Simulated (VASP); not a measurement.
# Co2W (P6_3/mmc) in VASP: a series of runs

The runs below take Co2W through single point, relaxation of cell and atoms, with PBE.

Everything below comes from runs of VASP 6.6.1. Logs are shortened: lines on timing, memory, paths and dates and some standing lists are left out, and cuts for length are marked.

## Step 1: The cell of the first run

The structure is hexagonal, space group P6_3/mmc (No. 194). The conventional cell has a = 2.629 Å, b = 2.629 Å, c = 12.784 Å, α = 90.00°, β = 90.00°, γ = 120.00°. Within 3.5 Å of Co (site symmetry 3m) lie 9 Co at 2.62 to 2.63 Å and 3 W at 2.62 Å. Within 3.5 Å of W (site symmetry -6m2) lie 6 Co at 2.62 Å and 6 W at 2.63 Å.

## Step 2: Single point, PBE, collinear spin, ferromagnetic start

File INCAR:

```
SYSTEM = Co2W
PREC     = Accurate       ! precision mode
ENCUT    = 520            ! plane-wave cutoff, eV
EDIFF    = 1E-7           ! SCF threshold, eV
ISMEAR   = 0              ! smearing method
SIGMA    = 0.1            ! smearing width, eV
LREAL    = .False.        ! projectors in reciprocal space
LASPH    = .True.         ! aspherical terms in the spheres
NELM     = 150            ! most SCF steps
ALGO     = Normal         ! electronic algorithm
ISIF     = 2              ! what is computed and relaxed
LWAVE    = .False.        ! write WAVECAR
LCHARG   = .False.        ! write CHGCAR
ISPIN    = 2              ! spin polarisation
MAGMOM   = 3 3 3 3 0 0    ! initial moments
LORBIT   = 11             ! projections on sites
LMAXMIX  = 4              ! l up to which the mixer works
GGA      = PE             ! functional
NBANDS   = 45             ! bands
```

File KPOINTS:

```
regular mesh
0
Gamma
  6 6 2
  0 0 0
```

File POSCAR:

```
Co2W
1.0
    2.6287426500      0.0000000000      0.0000000000
   -1.3143713300      2.2765579200      0.0000000000
    0.0000000000      0.0000000000     12.7842274800
Co W
4 2
Direct
    0.6666666700      0.3333333300      0.5833333300
    0.6666666700      0.3333333300      0.9166666700
    0.3333333300      0.6666666700      0.0833333300
    0.3333333300      0.6666666700      0.4166666700
    0.6666666700      0.3333333300      0.2500000000
    0.3333333300      0.6666666700      0.7500000000
```

Potentials or basis: VASP PAW PBE potentials, release 64 (Co, W_sv).

Started as:

```
cat potpaw_PBE.64/Co/POTCAR potpaw_PBE.64/W_sv/POTCAR > POTCAR
mpirun -np 1 vasp_std > vasp.out
```

OUTCAR:

```text
SYSTEM = Co2W
   PREC = Accurate
   ENCUT = 520
   EDIFF = 1E-7
   ISMEAR = 0
   LREAL = .False.
   LASPH = .True.
   NELM = 150
   ISIF = 2
   ISPIN = 2
   LORBIT = 11
   GGA = PE

 ion  position               nearest neighbor table
   1  0.667  0.333  0.583-   4 2.62   4 2.62   4 2.62   6 2.62   6 2.62   6 2.62
   2  0.667  0.333  0.917-   3 2.62   3 2.62   3 2.62   6 2.62   6 2.62   6 2.62
   3  0.333  0.667  0.083-   2 2.62   2 2.62   2 2.62   5 2.62   5 2.62   5 2.62
   4  0.333  0.667  0.417-   1 2.62   1 2.62   1 2.62   5 2.62   5 2.62   5 2.62
   5  0.667  0.333  0.250-   3 2.62   4 2.62   3 2.62   4 2.62   3 2.62   4 2.62
   6  0.333  0.667  0.750-   1 2.62   2 2.62   1 2.62   2 2.62   1 2.62   2 2.62

  LATTYP: Found a hexagonal cell.
 ALAT       =     2.6287426500
 C/A-ratio  =     4.8632480171

  Lattice vectors:

 A1 = (   2.6287426500,   0.0000000000,   0.0000000000)
 A2 = (  -1.3143713300,   2.2765579200,   0.0000000000)
 A3 = (   0.0000000000,   0.0000000000,  12.7842274800)

Analysis of symmetry for initial positions (statically):
=====================================================================
 Subroutine PRICEL returns:
 Original cell was already a primitive cell.

 Routine SETGRP: Setting up the symmetry group for a
 hexagonal supercell.

 Subroutine GETGRP returns: Found 24 space group operations
 (whereof 12 operations were pure point group operations)
 out of a pool of 24 trial point group operations.

The static configuration has the point symmetry D_3d.
 The point group associated with its full space group is D_6h.

Analysis of symmetry for dynamics (positions and initial velocities):
=====================================================================
 Subroutine PRICEL returns:
 Original cell was already a primitive cell.

 Routine SETGRP: Setting up the symmetry group for a
 hexagonal supercell.

 Subroutine GETGRP returns: Found 24 space group operations
 (whereof 12 operations were pure point group operations)
 out of a pool of 24 trial point group operations.

The dynamic configuration has the point symmetry D_3d.
 The point group associated with its full space group is D_6h.

Analysis of structural, dynamic, and magnetic symmetry:
=====================================================================
 Subroutine PRICEL returns:
 Original cell was already a primitive cell.

 Routine SETGRP: Setting up the symmetry group for a
 hexagonal supercell.

 Subroutine GETGRP returns: Found 24 space group operations
 (whereof 12 operations were pure point group operations)
 out of a pool of 24 trial point group operations.

The overall configuration has the point symmetry D_3d.
 The point group associated with its full space group is D_6h.

 Subroutine INISYM returns: Found 24 space group operations
 (whereof 12 operations are pure point group operations),
 and found     1 'primitive' translations

----------------------------------------------------------------------------------------

                                     Primitive cell

  volume of cell :      76.5070

  direct lattice vectors                    reciprocal lattice vectors
     2.628742650  0.000000000  0.000000000     0.380410003  0.219629818  0.000000000
    -1.314371330  2.276557920  0.000000000     0.000000000  0.439259635  0.000000000
     0.000000000  0.000000000 12.784227480     0.000000000  0.000000000  0.078221387

  length of vectors
     2.628742650  2.628742657 12.784227480     0.439259636  0.439259635  0.078221387

  position of ions in fractional coordinates (direct lattice)
     0.666666670  0.333333330  0.583333330
     0.666666670  0.333333330  0.916666670
     0.333333330  0.666666670  0.083333330
     0.333333330  0.666666670  0.416666670
     0.666666670  0.333333330  0.250000000
     0.333333330  0.666666670  0.750000000

  ion indices of the primitive-cell ions
   primitive index   ion index
                 1           1
                 2           2
                 3           3
                 4           4
                 5           5
                 6           6

----------------------------------------------------------------------------------------

 KPOINTS: regular mesh

Automatic generation of k-mesh.
 Grid dimensions read from file:
 generate k-points for:    6    6    2

 Generating k-lattice:

  Cartesian coordinates                     Fractional coordinates (reciprocal lattice)
     0.063401667  0.036604970  0.000000000     0.166666667  0.000000000  0.000000000
     0.000000000  0.073209939  0.000000000     0.000000000  0.166666667  0.000000000
     0.000000000  0.000000000  0.039110693     0.000000000  0.000000000  0.500000000

  Length of vectors
     0.073209939  0.073209939  0.039110693

  Shift w.r.t. Gamma in fractional coordinates (k-lattice)
     0.000000000  0.000000000  0.000000000

 Subroutine IBZKPT returns following result:
 ===========================================

 Found     14 irreducible k-points:

 Following reciprocal coordinates:
            Coordinates               Weight
  0.000000  0.000000  0.000000      1.000000
  0.166667  0.000000  0.000000      6.000000
  0.333333  0.000000  0.000000      6.000000
  0.500000  0.000000  0.000000      3.000000
  0.166667  0.166667  0.000000      6.000000
  0.333333  0.166667  0.000000     12.000000
  0.333333  0.333333  0.000000      2.000000
  0.000000  0.000000  0.500000      1.000000
  0.166667  0.000000  0.500000      6.000000
  0.333333  0.000000  0.500000      6.000000
  0.500000  0.000000  0.500000      3.000000
  0.166667  0.166667  0.500000      6.000000
  0.333333  0.166667  0.500000     12.000000
  0.333333  0.333333  0.500000      2.000000
   k-points           NKPTS =     14   k-points in BZ     NKDIM =     14   number of bands    NBANDS=     45
   number of dos      NEDOS =    301   number of ions     NIONS =      6
   total plane-waves  NPLWV =  38400
   dimension x,y,z NGX =    20 NGY =   20 NGZ =   96
   dimension x,y,z NGXF=    40 NGYF=   40 NGZF=  192
   ions per type =               4   2
   NGX,Y,Z   is equivalent  to a cutoff of  12.65, 12.65, 12.48 a.u.
   NGXF,Y,Z  is equivalent  to a cutoff of  25.30, 25.30, 24.97 a.u.
 SYSTEM =  Co2W
   PREC   = accura    normal or accurate (medium, high low for compatibility)
   ISTART =      0    job   : 0-new  1-cont  2-samecut
   ICHARG =      2    charge: 1-file 2-atom 10-const
   ISPIN  =      2    spin polarized calculation?
   LNONCOLLINEAR =      F non collinear calculations
   LSORBIT =      F    spin-orbit coupling
   LASPH  =      T    aspherical Exc in radial PAW
   ENCUT  =  520.0 eV  38.22 Ry    6.18 a.u.   4.89  4.89 23.77*2*pi/ulx,y,z
   NELM   =    150;   NELMIN=  2; NELMDL= -5     # of ELM steps
   EDIFF  = 0.1E-06   stopping-criterion for ELM
   LREAL  =      F    real-space projection
   EDIFFG = 0.1E-05   stopping-criterion for IOM
   NSW    =      0    number of steps for IOM
   IBRION =     -1    ionic relax: 0-MD 1-quasi-New 2-CG
   NFREE  =      0    steps in history (QN), initial steepest desc. (CG)
   ISIF   =      2    stress and relaxation
   ISYM   =      2    0-nonsym 1-usesym 2-fastsym
   POTIM  = 0.5000    time-step for ionic-motion
   TEBEG  =    0.0;   TEEND  =   0.0 temperature during run
   PSTRESS=    0.0 pullay stress
   NELECT =      64.0000    total number of electrons
   NUPDOWN=      -1.0000    fix difference up-down
   EMIN   =  10.00;   EMAX   =-10.00  energy-range for DOS
   EFERMI =   0.00;   METHOD = LEGACY
   ISMEAR =     0;   SIGMA  =   0.10  broadening in eV -4-tet -1-fermi 0-gaus
   EFERMI_NEDOS =   21; number of points for ismear=-14 and -15
   IALGO  =     38    algorithm
   IMIX   =      4    mixing-type and parameters
     AMIX     =   0.40;   BMIX     =  1.00
     AMIX_MAG =   1.60;   BMIX_MAG =  1.00
  volume/ion in A,a.u.               =      12.75        86.05
  Fermi-wavevector in a.u.,A,eV,Ry     =   1.542533  2.914964 32.373803  2.379407
  Thomas-Fermi vector in A             =   2.648324
   LORBIT       =     11    0 simple, 1 ext, 2 COOP (PROOUT), +10 PAW based schemes
   GGA     = PE    functional components
   LHFCALC =     F    Hartree Fock is set to
   AEXX    =    0.0000 exact exchange contribution
   IVDW    =     0    specifies the selected vdW correction
   LEPSILON=     F    determine dielectric tensor
   LRPA    =     F    only Hartree local field effects (RPA)
 spin polarized calculation
 Gauss-broadening in eV      SIGMA  =   0.10
  energy-cutoff  :      520.00
  volume of cell :       76.51
 maximum number of plane-waves:      2109
 NGX is ok and might be reduce to    20

 number of electron      63.9999973 magnetization      10.8177666

 number of electron      63.9999969 magnetization       2.0929216

 Free energy of the ion-electron system (eV)
  ---------------------------------------------------
  ext. energy  EPLUGINS =         0.00000000
  ---------------------------------------------------
  free energy    TOTEN  =       -52.36304640 eV

  energy without entropy =      -52.33602133  energy(sigma->0) =      -52.34953387

 E-fermi :  10.1965     XC(G=0): -13.3488

 val. band max:       10.1808718584   @ k =   0.3333   0.3333   0.5000
 cond. band min:      10.2375036609   @ k =   0.1667   0.0000   0.0000
 fundamental gap:      0.0566318025
 Fermi energy:        10.1964891069

 spin component 1

 k-point     1 :       0.0000    0.0000    0.0000
  band No.  band energies     occupation
      1     -63.5557      1.00000
      2     -63.5557      1.00000
      3     -27.9105      1.00000
      4     -27.9104      1.00000
      5     -26.8676      1.00000
      6     -26.8676      1.00000
[... 36 lines left out ...]
     43      14.3045      0.00000
     44      14.3045      0.00000
[... 569 lines left out ...]
      3     -28.1875      1.00000
      4     -28.1875      1.00000
      5     -28.1786      1.00000
      6     -28.1786      1.00000
[... 36 lines left out ...]
     43      16.6730      0.00000
     44      16.6730      0.00000
 Fermi energy:        10.1964891069

 spin component 2

 k-point     1 :       0.0000    0.0000    0.0000
  band No.  band energies     occupation
      1     -63.6244      1.00000
      2     -63.6244      1.00000
      3     -28.0174      1.00000
      4     -28.0172      1.00000
      5     -26.9473      1.00000
      6     -26.9473      1.00000
[... 36 lines left out ...]
     43      14.2158      0.00000
     44      14.2158      0.00000
[... 569 lines left out ...]
      3     -28.2716      1.00000
      4     -28.2716      1.00000
      5     -28.2614      1.00000
      6     -28.2614      1.00000
[... 36 lines left out ...]
     43      16.7474      0.00000
     44      16.7474      0.00000
 [bands above 44 left out]

------------------------ aborting loop because EDIFF is reached ----------------------------------------

  FORCE on cell =-STRESS in cart. coord.  units (eV):
  Direction    XX          YY          ZZ          XY          YZ          ZX
  --------------------------------------------------------------------------------------
  -------------------------------------------------------------------------------------
  Total        2.8502780      2.8502780     -4.2919739     -0.0000000     -0.0000000     -0.0000000
  in kB       59.6893074     59.6893077    -89.8806880     -0.0000001     -0.0000000     -0.0000000
  external PRESSURE =       9.8326424 kB  Pullay stress =       0.0000000 kB

 VOLUME and BASIS-vectors are now :
 -----------------------------------------------------------------------------
  energy-cutoff  :      520.00
  volume of cell :       76.51
      direct lattice vectors                 reciprocal lattice vectors
     2.628742650  0.000000000  0.000000000     0.380410003  0.219629818  0.000000000
    -1.314371330  2.276557920  0.000000000     0.000000000  0.439259635  0.000000000
     0.000000000  0.000000000 12.784227480     0.000000000  0.000000000  0.078221387

 POSITION                                       TOTAL-FORCE (eV/Angst)
 -----------------------------------------------------------------------------------
      1.31437      0.75885      7.45747         0.000000      0.000000     -0.476059
      1.31437      0.75885     11.71888         0.000000      0.000000      0.476059
     -0.00000      1.51771      1.06535         0.000000      0.000000     -0.476059
     -0.00000      1.51771      5.32676         0.000000     -0.000000      0.476059
      1.31437      0.75885      3.19606        -0.000000     -0.000000      0.000000
     -0.00000      1.51771      9.58817         0.000000      0.000000      0.000000
 -----------------------------------------------------------------------------------
    total drift:                               -0.000005      0.000003     -0.000001

  FREE ENERGIE OF THE ION-ELECTRON SYSTEM (eV)
  ---------------------------------------------------
  free  energy   TOTEN  =       -52.3630464018 eV

  energy  without entropy=      -52.3360213337  energy(sigma->0) =      -52.34953387

 total charge

# of ion       s       p       d       tot
------------------------------------------
    1        0.454   0.458   7.277   8.189
    2        0.454   0.458   7.277   8.189
    3        0.454   0.458   7.277   8.189
    4        0.454   0.458   7.277   8.189
    5        2.451   6.347   3.519  12.317
    6        2.451   6.347   3.519  12.317
--------------------------------------------------
tot          6.719  14.525  36.146  57.390

 magnetization (x)

# of ion       s       p       d       tot
------------------------------------------
    1       -0.004  -0.025   0.676   0.647
    2       -0.004  -0.025   0.676   0.647
    3       -0.004  -0.025   0.676   0.647
    4       -0.004  -0.025   0.676   0.647
    5       -0.008  -0.025  -0.133  -0.165
    6       -0.008  -0.025  -0.133  -0.165
--------------------------------------------------
tot         -0.032  -0.148   2.438   2.257
```

Wall time 1.7 min (1 thread of Intel Xeon 6975P-C (Granite Rapids), shared host); peak memory 0.25 GiB.

What came out:

- Free energy: -52.3630 eV
- Pressure: 1.0 GPa
- Largest force: 0.476 eV/Å
- Net moment: 2.09 μB per cell
- Site moments: Co +0.65; W -0.17 μB
- Valence electrons inside the program's atomic spheres: Co 8.19; W 12.32

Forces on the atoms (eV/Å):
```
Co   0.000  0.000 -0.476
Co   0.000  0.000  0.476
Co   0.000  0.000 -0.476
Co   0.000  0.000  0.476
W    0.000  0.000  0.000
W    0.000  0.000  0.000
```

Levels at points of the mesh, in eV from the Fermi level:
Spin up:
| k point | band 30 | band 31 | band 32 | band 33 | band 34 | band 35 | band 36 | band 37 | band 38 | band 39 |
| --- | --- | --- | --- | --- | --- | --- | --- | --- | --- | --- |
| (0.00, 0.00, 0.00) | -1.12 | -1.12 | -1.02 | -1.02 | -0.59 | -0.59 | 0.08 | 0.08 | 0.31 | 0.31 |
| (0.50, 0.00, 0.00) | -0.26 | -0.21 | -0.21 | 0.36 | 0.97 | 1.07 | 2.53 | 2.59 | 2.64 | 2.65 |
| (0.00, 0.00, 0.50) | -1.17 | -0.78 | -0.78 | -0.78 | -0.78 | -0.33 | -0.33 | 0.21 | 0.21 | 0.21 |
| (0.50, 0.00, 0.50) | -0.26 | -0.21 | -0.21 | 0.05 | 0.05 | 2.15 | 2.15 | 2.60 | 2.60 | 2.76 |
Spin down:
```
           k point  band 28  band 29  band 30  band 31  band 32  band 33
(0.00, 0.00, 0.00)    -0.94    -0.94    -0.68    -0.68    -0.49    -0.49
(0.50, 0.00, 0.00)    -0.09     0.62     0.63     0.71     0.71     0.93
(0.00, 0.00, 0.50)    -0.76    -0.76    -0.76    -0.40    -0.40    -0.26
(0.50, 0.00, 0.50)    -0.17     0.38     0.38     0.63     0.63     0.71
```

Caveat: the k points lie up to 0.46 Å⁻¹ apart; spin-orbit coupling is left out, which moves the levels of the heavy elements.

## Step 3: Single point, PBE, collinear spin, ferromagnetic start

INCAR, as its differences from that of step 2:

```diff
@@ -6,4 +6,4 @@
 SIGMA    = 0.1            ! smearing width, eV
-LREAL    = .False.        ! projectors in reciprocal space
-LASPH    = .True.         ! aspherical terms in the spheres
+LREAL    = .FALSE.        ! projectors in reciprocal space
+LASPH    = .TRUE.         ! aspherical terms in the spheres
 NELM     = 150            ! most SCF steps
@@ -11,4 +11,4 @@
 ISIF     = 2              ! what is computed and relaxed
-LWAVE    = .False.        ! write WAVECAR
-LCHARG   = .False.        ! write CHGCAR
+LWAVE    = .FALSE.        ! write WAVECAR
+LCHARG   = .FALSE.        ! write CHGCAR
 ISPIN    = 2              ! spin polarisation
```

File KPOINTS:

```
Automatic mesh
0
G
  6 6 2
  0 0 0
```

File POSCAR:

```
Co2W
1.0
    2.6739399010      0.0000000029      0.0000000000
   -1.3369699530      2.3156998810      0.0000000000
    0.0000000000      0.0000000000     12.3562051836
Co W
4 2
Direct
    0.6666666667      0.3333333333      0.5788117675
    0.6666666667      0.3333333333      0.9211882325
    0.3333333333      0.6666666667      0.0788117675
    0.3333333333      0.6666666667      0.4211882325
    0.6666666667      0.3333333333      0.2500000000
    0.3333333333      0.6666666667      0.7500000000
```

Potentials or basis: VASP PAW PBE potentials, release 64 (Co, W_sv).

Started as:

```
cat potpaw_PBE.64/Co/POTCAR potpaw_PBE.64/W_sv/POTCAR > POTCAR
mpirun -np 1 vasp_std > vasp.out
```

It took 83 s on 1 thread of Intel Xeon 6975P-C (Granite Rapids), shared host; peak memory 0.25 GiB.

It converged, with:

```
Free energy                                           : -52.5494 eV
Pressure                                              : 0.3 GPa
Largest force                                         : 0.022 eV/Å
Net moment                                            : 3.47 μB per cell
Site moments                                          : Co +1.00; W -0.17 μB
Valence electrons inside the program's atomic spheres : Co 8.21; W 12.24
```

Forces on the atoms (eV/Å):
```
Co   0.000  0.000 -0.022
Co   0.000  0.000  0.022
Co   0.000  0.000 -0.022
Co   0.000  0.000  0.022
W    0.000  0.000  0.000
W    0.000  0.000  0.000
```

Stress tensor (GPa, compression positive):
```
 0.64  0.00  0.00
 0.00  0.64  0.00
 0.00  0.00 -0.47
```

Levels at points of the mesh, in eV from the Fermi level:
Spin up:
```
           k point  band 30  band 31  band 32  band 33  band 34  band 35  band 36  band 37  band 38  band 39
(0.00, 0.00, 0.00)    -1.34    -1.27    -1.27    -0.96    -0.78    -0.78     0.02     0.02     0.29     0.29
(0.50, 0.00, 0.00)    -0.62    -0.52    -0.52     0.06     0.91     0.91     2.25     2.28     2.35     2.43
(0.00, 0.00, 0.50)    -1.36    -1.01    -1.01    -1.01    -1.01     0.08     0.08     0.18     0.18     0.18
(0.50, 0.00, 0.50)    -0.57    -0.52    -0.52    -0.14    -0.14     1.97     1.97     2.27     2.27     2.60
```
Spin down:
```tsv
k point	band 27	band 28	band 29	band 30	band 31	band 32	band 33	band 34
(0.00, 0.00, 0.00)	-0.89	-0.89	-0.75	-0.54	-0.54	-0.53	-0.53	0.26
(0.50, 0.00, 0.00)	-0.18	0.06	0.60	0.61	0.78	0.79	0.87	1.18
(0.00, 0.00, 0.50)	-0.64	-0.64	-0.64	-0.64	-0.25	-0.25	-0.25	-0.25
(0.50, 0.00, 0.50)	-0.15	-0.15	0.46	0.46	0.61	0.61	0.78	0.78
```

Caveat: the k points lie up to 0.45 Å⁻¹ apart; spin-orbit coupling is left out, which moves the levels of the heavy elements.

[end of part 1 of 2]
